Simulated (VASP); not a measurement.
# MgSe (P6_3mc) in VASP: a series of runs

The runs below take MgSe through single point, with PBEsol.

Everything below comes from runs of VASP 6.6.1. Logs are shortened: lines on timing, memory, paths and dates and some standing lists are left out, and cuts for length are marked.

### Step 1. The cell of the first run

The structure is hexagonal, space group P6_3mc (No. 186). Conventional cell: a = 4.220 Å, b = 4.220 Å, c = 6.783 Å, α = 90.00°, β = 90.00°, γ = 120.00°. Mg (site symmetry 3m) has 4 Se at 2.57 to 2.58 Å within 3.4 Å. Se (site symmetry 3m) has 4 Mg at 2.57 to 2.58 Å within 3.4 Å.

### Step 2. Single point, PBEsol

INCAR reads:

```
SYSTEM = MgSe
  PREC = Accurate
  ENCUT = 600
  EDIFF = 1E-6
  ISMEAR = 0
  SIGMA = 0.01
  LREAL = .False.
  LASPH = .True.
  NELM = 120
  ALGO = Normal
  ISIF = 2
  LWAVE = .False.
  LCHARG = .True.
  GGA = PS
  LELF = .True.
  LVHAR = .True.
  NBANDS = 16
  GGA_COMPAT = .False.
```

KPOINTS reads:

```
regular mesh
0
Gamma
  6 6 4
  0 0 0
```

POSCAR reads:

```
MgSe
1.0
    4.2200951385      0.0000000000      0.0000000000
   -2.1100475693      3.6547095964      0.0000000000
    0.0000000000      0.0000000000      6.7830245714
Mg Se
2 2
Direct
    0.6666666667      0.3333333333      0.4976079140
    0.3333333333      0.6666666667      0.9976079140
    0.6666666667      0.3333333333      0.8773920860
    0.3333333333      0.6666666667      0.3773920860
```

Potentials or basis: VASP PAW PBE potentials, release 64 (Mg, Se).

Started as:

```
$ cat potpaw_PBE.64/Mg/POTCAR potpaw_PBE.64/Se/POTCAR > POTCAR
$ mpirun -np 1 vasp_std > vasp.out
```

OUTCAR:

```text
SYSTEM = MgSe
   PREC = Accurate
   ENCUT = 600
   EDIFF = 1E-6
   ISMEAR = 0
   LREAL = .False.
   LASPH = .True.
   NELM = 120
   ISIF = 2
   GGA = PS

 ion  position               nearest neighbor table
   1  0.667  0.333  0.498-   4 2.57   4 2.57   4 2.57   3 2.58
   2  0.333  0.667  0.998-   3 2.57   3 2.57   3 2.57   4 2.58
   3  0.667  0.333  0.877-   2 2.57   2 2.57   2 2.57   1 2.58
   4  0.333  0.667  0.377-   1 2.57   1 2.57   1 2.57   2 2.58

  LATTYP: Found a hexagonal cell.
 ALAT       =     4.2200951385
 C/A-ratio  =     1.6073155578

  Lattice vectors:

 A1 = (   4.2200951385,   0.0000000000,   0.0000000000)
 A2 = (  -2.1100475693,   3.6547095964,   0.0000000000)
 A3 = (   0.0000000000,   0.0000000000,   6.7830245714)

Analysis of symmetry for initial positions (statically):
=====================================================================
 Subroutine PRICEL returns:
 Original cell was already a primitive cell.

 Routine SETGRP: Setting up the symmetry group for a
 hexagonal supercell.

 Subroutine GETGRP returns: Found 12 space group operations
 (whereof  6 operations were pure point group operations)
 out of a pool of 24 trial point group operations.

The static configuration has the point symmetry C_3v.
 The point group associated with its full space group is C_6v.

Analysis of symmetry for dynamics (positions and initial velocities):
=====================================================================
 Subroutine PRICEL returns:
 Original cell was already a primitive cell.

 Routine SETGRP: Setting up the symmetry group for a
 hexagonal supercell.

 Subroutine GETGRP returns: Found 12 space group operations
 (whereof  6 operations were pure point group operations)
 out of a pool of 24 trial point group operations.

The dynamic configuration has the point symmetry C_3v.
 The point group associated with its full space group is C_6v.

 Subroutine INISYM returns: Found 12 space group operations
 (whereof  6 operations are pure point group operations),
 and found     1 'primitive' translations

----------------------------------------------------------------------------------------

                                     Primitive cell

  volume of cell :     104.6161

  direct lattice vectors                    reciprocal lattice vectors
     4.220095138  0.000000000  0.000000000     0.236961482  0.136809776  0.000000000
    -2.110047569  3.654709596  0.000000000     0.000000000  0.273619551  0.000000000
     0.000000000  0.000000000  6.783024571     0.000000000  0.000000000  0.147426858

  length of vectors
     4.220095138  4.220095139  6.783024571     0.273619551  0.273619551  0.147426858

  position of ions in fractional coordinates (direct lattice)
     0.666666667  0.333333333  0.497607914
     0.333333333  0.666666667  0.997607914
     0.666666667  0.333333333  0.877392086
     0.333333333  0.666666667  0.377392086

  ion indices of the primitive-cell ions
   primitive index   ion index
                 1           1
                 2           2
                 3           3
                 4           4

----------------------------------------------------------------------------------------

 KPOINTS: regular mesh

Automatic generation of k-mesh.
 Grid dimensions read from file:
 generate k-points for:    6    6    4

 Generating k-lattice:

  Cartesian coordinates                     Fractional coordinates (reciprocal lattice)
     0.039493580  0.022801629  0.000000000     0.166666667 -0.000000000  0.000000000
     0.000000000  0.045603259  0.000000000     0.000000000  0.166666667  0.000000000
     0.000000000  0.000000000  0.036856714     0.000000000  0.000000000  0.250000000

  Length of vectors
     0.045603259  0.045603259  0.036856714

  Shift w.r.t. Gamma in fractional coordinates (k-lattice)
     0.000000000  0.000000000  0.000000000

 Subroutine IBZKPT returns following result:
 ===========================================

 Found     21 irreducible k-points:

 Following reciprocal coordinates:
            Coordinates               Weight
  0.000000  0.000000  0.000000      1.000000
  0.166667  0.000000  0.000000      6.000000
  0.333333  0.000000  0.000000      6.000000
  0.500000  0.000000  0.000000      3.000000
  0.166667  0.166667  0.000000      6.000000
  0.333333  0.166667  0.000000     12.000000
[... 13 lines left out ...]
  0.333333  0.166667  0.500000     12.000000
  0.333333  0.333333  0.500000      2.000000
   k-points           NKPTS =     21   k-points in BZ     NKDIM =     21   number of bands    NBANDS=     16
   number of dos      NEDOS =    301   number of ions     NIONS =      4
   total plane-waves  NPLWV =  69984
   dimension x,y,z NGX =    36 NGY =   36 NGZ =   54
   dimension x,y,z NGXF=    72 NGYF=   72 NGZF=  108
   ions per type =               2   2
   NGX,Y,Z   is equivalent  to a cutoff of  14.18, 14.18, 13.23 a.u.
   NGXF,Y,Z  is equivalent  to a cutoff of  28.36, 28.36, 26.47 a.u.
 SYSTEM =  MgSe
   PREC   = accura    normal or accurate (medium, high low for compatibility)
   ISTART =      0    job   : 0-new  1-cont  2-samecut
   ICHARG =      2    charge: 1-file 2-atom 10-const
   ISPIN  =      1    spin polarized calculation?
   LNONCOLLINEAR =      F non collinear calculations
   LSORBIT =      F    spin-orbit coupling
   LASPH  =      T    aspherical Exc in radial PAW
   ENCUT  =  600.0 eV  44.10 Ry    6.64 a.u.   8.43  8.43 13.55*2*pi/ulx,y,z
   NELM   =    120;   NELMIN=  2; NELMDL= -5     # of ELM steps
   EDIFF  = 0.1E-05   stopping-criterion for ELM
   LREAL  =      F    real-space projection
   EDIFFG = 0.1E-04   stopping-criterion for IOM
   NSW    =      0    number of steps for IOM
   IBRION =     -1    ionic relax: 0-MD 1-quasi-New 2-CG
   NFREE  =      0    steps in history (QN), initial steepest desc. (CG)
   ISIF   =      2    stress and relaxation
   ISYM   =      2    0-nonsym 1-usesym 2-fastsym
   POTIM  = 0.5000    time-step for ionic-motion
   TEBEG  =    0.0;   TEEND  =   0.0 temperature during run
   PSTRESS=    0.0 pullay stress
   NELECT =      16.0000    total number of electrons
   NUPDOWN=      -1.0000    fix difference up-down
   EMIN   =  10.00;   EMAX   =-10.00  energy-range for DOS
   EFERMI =   0.00;   METHOD = LEGACY
   ISMEAR =     0;   SIGMA  =   0.01  broadening in eV -4-tet -1-fermi 0-gaus
   EFERMI_NEDOS =   21; number of points for ismear=-14 and -15
   IALGO  =     38    algorithm
   IMIX   =      4    mixing-type and parameters
     AMIX     =   0.40;   BMIX     =  1.00
     AMIX_MAG =   1.60;   BMIX_MAG =  1.00
  volume/ion in A,a.u.               =      26.15       176.50
  Fermi-wavevector in a.u.,A,eV,Ry     =   0.875485  1.654427 10.428509  0.766474
  Thomas-Fermi vector in A             =   1.995162
   LORBIT       =      0    0 simple, 1 ext, 2 COOP (PROOUT), +10 PAW based schemes
   GGA     = PS    functional components
   LHFCALC =     F    Hartree Fock is set to
   AEXX    =    0.0000 exact exchange contribution
   IVDW    =     0    specifies the selected vdW correction
   LEPSILON=     F    determine dielectric tensor
   LRPA    =     F    only Hartree local field effects (RPA)
 non-spin polarized calculation
 Gauss-broadening in eV      SIGMA  =   0.01
  energy-cutoff  :      600.00
  volume of cell :      104.62
 maximum number of plane-waves:      3543
 NGX is ok and might be reduce to    36
   NGX = 17   NGY = 17   NGZ = 27

 number of electron      15.9999999 magnetization

 Free energy of the ion-electron system (eV)
  ---------------------------------------------------
  ext. energy  EPLUGINS =         0.00000000
  ---------------------------------------------------
  free energy    TOTEN  =       -16.03424017 eV

  energy without entropy =      -16.03424017  energy(sigma->0) =      -16.03424017

 E-fermi :   0.7892     XC(G=0):  -8.3640

 val. band max:        0.6956110207   @ k =   0.0000   0.0000   0.0000
 cond. band min:       3.2172993706   @ k =   0.0000   0.0000   0.0000
 fundamental gap:      2.5216883498
 Fermi energy:         0.7891525028

 k-point     1 :       0.0000    0.0000    0.0000
  band No.  band energies     occupation
      1     -11.0375      2.00000
      2     -10.4394      2.00000
      3      -2.6312      2.00000
      4       0.1475      2.00000
      5       0.1475      2.00000
      6       0.6010      2.00000
[... 8 lines left out ...]
     15       8.4356      0.00000
     16       9.3502      0.00000

 k-point     2 :       0.1667    0.0000    0.0000
  band No.  band energies     occupation
      1     -10.9244      2.00000
      2     -10.3846      2.00000
      3      -2.4269      2.00000
      4      -0.6918      2.00000
      5      -0.3183      2.00000
      6      -0.0758      2.00000
[... 8 lines left out ...]
     15       8.4678      0.00000
     16       8.7838      0.00000

 k-point     3 :       0.3333    0.0000    0.0000
  band No.  band energies     occupation
      1     -10.6586      2.00000
      2     -10.2921      2.00000
      3      -2.0514      2.00000
      4      -1.7232      2.00000
      5      -1.3980      2.00000
      6      -0.4256      2.00000
[... 8 lines left out ...]
     15       8.7063      0.00000
     16      10.0191      0.00000

 k-point     4 :       0.5000    0.0000    0.0000
  band No.  band energies     occupation
      1     -10.4791      2.00000
      2     -10.2797      2.00000
      3      -2.4213      2.00000
      4      -1.8868      2.00000
      5      -1.2816      2.00000
      6      -0.5731      2.00000
[... 8 lines left out ...]
     15       9.0107      0.00000
     16      10.5924      0.00000
[... 267 lines left out ...]
 k-point    19 :       0.1667    0.1667    0.5000
  band No.  band energies     occupation
      1     -10.5302      2.00000
      2     -10.5302      2.00000
      3      -1.8921      2.00000
      4      -1.8921      2.00000
      5      -0.3692      2.00000
      6      -0.3692      2.00000
[... 8 lines left out ...]
     15       8.8782      0.00000
     16       8.8782      0.00000

 k-point    20 :       0.3333    0.1667    0.5000
  band No.  band energies     occupation
      1     -10.3791      2.00000
      2     -10.3791      2.00000
      3      -2.3273      2.00000
      4      -2.3273      2.00000
      5      -0.7900      2.00000
      6      -0.7900      2.00000
[... 8 lines left out ...]
     15       9.3888      0.00000
     16       9.3888      0.00000

 k-point    21 :       0.3333    0.3333    0.5000
  band No.  band energies     occupation
      1     -10.3273      2.00000
      2     -10.3273      2.00000
      3      -2.2290      2.00000
      4      -2.2290      2.00000
      5      -1.3447      2.00000
      6      -1.3447      2.00000
[... 8 lines left out ...]
     15       9.3503      0.00000
     16       9.3503      0.00000

------------------------ aborting loop because EDIFF is reached ----------------------------------------

  FORCE on cell =-STRESS in cart. coord.  units (eV):
  Direction    XX          YY          ZZ          XY          YZ          ZX
  --------------------------------------------------------------------------------------
  -------------------------------------------------------------------------------------
  Total        0.0078980      0.0078980      0.0046172     -0.0000000      0.0000000      0.0000000
  in kB        0.1209568      0.1209568      0.0707109     -0.0000000      0.0000000      0.0000000
  external PRESSURE =       0.1042082 kB  Pullay stress =       0.0000000 kB

 VOLUME and BASIS-vectors are now :
 -----------------------------------------------------------------------------
  energy-cutoff  :      600.00
  volume of cell :      104.62
      direct lattice vectors                 reciprocal lattice vectors
     4.220095138  0.000000000  0.000000000     0.236961482  0.136809776  0.000000000
    -2.110047569  3.654709596  0.000000000     0.000000000  0.273619551  0.000000000
     0.000000000  0.000000000  6.783024571     0.000000000  0.000000000  0.147426858

 POSITION                                       TOTAL-FORCE (eV/Angst)
 -----------------------------------------------------------------------------------
      2.11005      1.21824      3.37529        -0.000000      0.000000     -0.000559
     -0.00000      2.43647      6.76680        -0.000000      0.000000     -0.000559
      2.11005      1.21824      5.95137         0.000000     -0.000000      0.000559
     -0.00000      2.43647      2.55986        -0.000000      0.000000      0.000559
 -----------------------------------------------------------------------------------
    total drift:                               -0.000000     -0.000000     -0.000532

  FREE ENERGIE OF THE ION-ELECTRON SYSTEM (eV)
  ---------------------------------------------------
  free  energy   TOTEN  =       -16.0342401665 eV

  energy  without entropy=      -16.0342401665  energy(sigma->0) =      -16.03424017
```

It took 90 s on 1 thread of Oxide Virtual Turin-like, shared host; peak memory 0.22 GiB.

What came out:

- Free energy: -16.0342 eV
- Pressure: 0.0 GPa
- Band gap on the k mesh: 2.52 eV

Levels at points of the mesh, in eV from the valence-band top:
```
           k point  band 5  band 6  band 7  band 8  band 9  band 10  band 11  band 12
(0.00, 0.00, 0.00)   -0.55   -0.09   -0.09    0.00    2.52     3.80     6.70     6.70
(0.50, 0.00, 0.00)   -1.98   -1.27   -1.00   -0.46    4.03     4.55     5.06     6.77
(0.00, 0.00, 0.50)   -0.33   -0.33   -0.33   -0.33    4.06     4.06     6.89     6.89
(0.50, 0.00, 0.50)   -0.91   -0.91   -0.87   -0.87    3.92     3.92     5.49     5.49
```

Caveat: the PAW data sets were made with another functional, which shifts forces and pressure a little.

### Step 3. Single point, PBEsol

INCAR reads:

```
PREC = Accurate ; ENCUT = 600
EDIFF = 1E-6 ; ISMEAR = -1
SIGMA = 0.08 ; LREAL = False
LASPH = True ; NELM = 120
ALGO = Normal ; ISIF = 2
LWAVE = False ; LCHARG = True
GGA = PS ; LELF = True
LVHAR = True ; NBANDS = 16
GGA_COMPAT = False
```

KPOINTS reads:

```
Automatic mesh
0
Gamma
  8 8 4
```

POSCAR reads:

```
MgSe
1.0
    4.2194985467      0.0000000000      0.0000000000
   -2.1097492734      3.6541929327      0.0000000000
    0.0000000000      0.0000000000      6.7847028091
Mg Se
2 2
Direct
    0.6666666667      0.3333333333      0.4976557338
    0.3333333333      0.6666666667      0.9976557338
    0.6666666667      0.3333333333      0.8773442662
    0.3333333333      0.6666666667      0.3773442662
```

Potentials or basis: VASP PAW PBE potentials, release 64 (Mg, Se).

Started as:

```
$ cat potpaw_PBE.64/Mg/POTCAR potpaw_PBE.64/Se/POTCAR > POTCAR
$ mpirun -np 1 vasp_std > vasp.out
```

Wall time 2 min (1 thread of Oxide Virtual Turin-like, shared host); peak memory 0.23 GiB.

It converged, with:

```
Free energy            : -16.0352 eV
Pressure               : 0.0 GPa
Band gap on the k mesh : 2.52 eV
```

Levels at points of the mesh, in eV from the valence-band top:
| k point | band 6 | band 7 | band 8 | band 9 | band 10 | band 11 |
| --- | --- | --- | --- | --- | --- | --- |
| (0.00, 0.00, 0.00) | -0.09 | -0.09 | 0.00 | 2.52 | 3.80 | 6.70 |
| (0.50, 0.00, 0.00) | -1.27 | -0.99 | -0.46 | 4.03 | 4.55 | 5.06 |
| (0.00, 0.00, 0.50) | -0.33 | -0.33 | -0.33 | 4.06 | 4.06 | 6.89 |
| (0.50, 0.00, 0.50) | -0.91 | -0.87 | -0.87 | 3.92 | 3.92 | 5.50 |

Caveat: the PAW data sets were made with another functional, which shifts forces and pressure a little.
